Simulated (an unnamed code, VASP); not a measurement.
## One calculation of CdS, two programs

INCAR

```
SYSTEM = CdS
ALGO     = Normal         ! electronic algorithm
EDIFF    = 1E-6           ! SCF threshold, eV
ENCUT    = 520            ! plane-wave cutoff, eV
GGA      = PE             ! functional
ISIF     = 2              ! what is computed and relaxed
ISMEAR   = 0              ! smearing method
LASPH    = .True.         ! aspherical terms in the spheres
LCHARG   = .False.        ! write CHGCAR
LREAL    = .False.        ! projectors in reciprocal space
LWAVE    = .False.        ! write WAVECAR
NBANDS   = 26             ! bands
NELM     = 100            ! most SCF steps
PREC     = Accurate       ! precision mode
SIGMA    = 0.1            ! smearing width, eV
```

Contents of KPOINTS:

```
k-points
0
Gamma
  6 6 6
  0 0 0
```

Contents of POSCAR:

```
CdS
1.0
    0.0000000000      3.6878754500      5.7573193800
    1.8450732800      0.0000000000      5.7573193800
    1.8450732800      3.6878754500      0.0000000000
Cd S
2 2
Direct
    0.9367689500      0.9367689500      0.5632310500
    0.6867689500      0.6867689500      0.3132310500
    0.3132310500      0.3132310500      0.6867689500
    0.5632310500      0.5632310500      0.9367689500
```

Input for the unnamed code:

```yaml
crystal:
  lattice:
    - [0.0, 3.68787545, 5.75731938]
    - [1.84507328, 0.0, 5.75731938]
    - [1.84507328, 3.68787545, 0.0]
  atoms:
    - { symbol: Cd, position: [0.93676895, 0.93676895, 0.56323105] }
    - { symbol: Cd, position: [0.68676895, 0.68676895, 0.31323105] }
    - { symbol: S, position: [0.31323105, 0.31323105, 0.68676895] }
    - { symbol: S, position: [0.56323105, 0.56323105, 0.93676895] }
basis:
  ecutwfc: 420
kpoints:
  mp_grid: { grid: [6, 6, 6] }
hamiltonian:
  xc: pbe
scf:
  occupations: { method: gaussian, width: 0.1 }
  lower_state_search: "off"
output:
  forces: true
  stress: true
  eigenvalues: true
```

Alike in both runs: task single point; functional PBE; k mesh 6 × 6 × 6; occupations gaussian, width 0.1 eV; no spin polarisation.

|  | VASP | unnamed code |
| --- | --- | --- |
| version | VASP 6.6.1 | unnamed code |
| potentials or method | VASP PAW PBE potentials, release 64 (Cd, S) | scalar-relativistic, plane waves, PAW |
| plane-wave cutoff (eV) | 520 | 420 |
| valence electrons in the cell | 36 | 52 |

The unnamed code gave:

```
gap on the k mesh at the Fermi level (eV)                     : 1.30
least direct gap on the mesh (eV)                             : 1.30
pressure (GPa)                                                : 19.1
traceless stress, the component that is largest in VASP (GPa) : -9.89
rms of the force components (eV/Å)                            : 0.800
```

Estimate VASP's values.

gap on the k mesh at the Fermi level (eV): 1.31; least direct gap on the mesh (eV): 1.31; pressure (GPa): 19.9; traceless stress, the component that is largest in VASP (GPa): -10.20; rms of the force components (eV/Å): 0.824.

Atom by atom the forces differ by 0.024 eV/Å (rms over components). The functional is the same, so the differences come from potentials, cutoffs and numerics. VASP's potentials hold 36 valence electrons a cell and the unnamed code's 52, so a difference there can come from the potentials and not from the codes.

Cost of the runs:

|  | unnamed code | VASP |
| --- | --- | --- |
| wall time | 10 s | not given |
| run on | 1 thread | 1 core |
| processor | Arm Neoverse V1 | Intel Xeon 6975P-C (Granite Rapids) |
| launch command | `dft run input.yaml --threads 1 --pin off --max-ram 2560MiB --backend cpu --events-out ev --progress --plain --runs-dir out` | `mpirun -np 1 vasp_std > vasp.out` |

Each time is that of a single run on a shared host, so it is rough. A time includes anything else that the run computed. The unnamed code was a development build.
